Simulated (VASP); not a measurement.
Here is a VASP 6.6.1 calculation.

The input INCAR:

```
SYSTEM = TiN
ALGO = Normal
EDIFF = 1E-6
ENCUT = 600
GGA = PE
GGA_COMPAT = .FALSE.
ISIF = 2
ISMEAR = 0
IVDW = 12
LASPH = .TRUE.
LCHARG = .FALSE.
LREAL = .FALSE.
LWAVE = .FALSE.
NBANDS = 16
NELM = 120
PREC = Accurate
SIGMA = 0.1
```

KPOINTS

```
k-points
0
G
  18 18 18
  0 0 0
```

The input POSCAR:

```
TiN
1.0
    0.0000000000      2.1028119407      2.1028119407
    2.1028119407      0.0000000000      2.1028119407
    2.1028119407      2.1028119407      0.0000000000
Ti N
1 1
Direct
    0.0000000000      0.0000000000      0.0000000000
    0.5000000000      0.5000000000      0.5000000000
```

Potentials or basis: VASP PAW PBE potentials, release 64 (Ti_sv, N).

Command:

```sh
$ cat potpaw_PBE.64/Ti_sv/POTCAR potpaw_PBE.64/N/POTCAR > POTCAR
$ mpirun -np 1 vasp_std > vasp.out
```

**Question.** Predict the dispersion energy per atom.

**Answer.** -0.481 eV.

**Question.** What does it give for the pressure?

**Answer.** 0.3 GPa.

Caveat: an odd number of electrons without spin polarisation forces a metal; a magnetic or distorted state may lie lower.

Run time: the PBE+D3(BJ) single point behind this (2 atoms in its input) took 46 s on one MPI rank of Intel Xeon (Emerald Rapids). The host was shared, so the time is rough.
